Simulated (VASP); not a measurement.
Set up this calculation in VASP 6.6.1, as the native input.

```
Task                   : single point
Functional             : PBE
Potentials or basis    : VASP PAW PBE potentials, release 64 (P)
Cutoff                 : 520 eV
k mesh                 : 20 × 20 × 20
Occupations            : fermi-dirac, width 0.05 eV
Spin                   : no spin polarisation
Dipole correction      : no
Further INCAR settings : ALGO = Normal; EDIFF = 1e-07; NBANDS = 8
```

The structure of P lies in POSCAR:

```
P
1.0
    0.0000000000      1.8986488380      1.8986488380
    1.8986488380      0.0000000000      1.8986488380
    1.8986488380      1.8986488380      0.0000000000
P
1
Direct
    0.0000000000      0.0000000000      0.0000000000
```

This cell differs from its parent crystal: volume scaled by 0.9405.

The input as run:

INCAR

```
PREC = Accurate
ENCUT = 520
EDIFF = 1E-7
ISMEAR = -1
SIGMA = 0.05
LREAL = False
LASPH = True
NELM = 100
ALGO = Normal
ISIF = 2
LWAVE = False
LCHARG = False
GGA = PE
NBANDS = 8
```

KPOINTS

```
Automatic mesh
0
Gamma
  20 20 20
```

Potentials or basis: VASP PAW PBE potentials, release 64 (P).

Run with:

```bash
$ cat potpaw_PBE.64/P/POTCAR > POTCAR
$ mpirun -np 1 vasp_std > vasp.out
```

It gave:

The pressure is 6.0 GPa.

Wall time 10 s on 1 thread of Intel(R) Xeon(R) Platinum 8375C CPU @ 2.90GHz (Ice Lake) (shared host), peak memory 0.13 GiB.
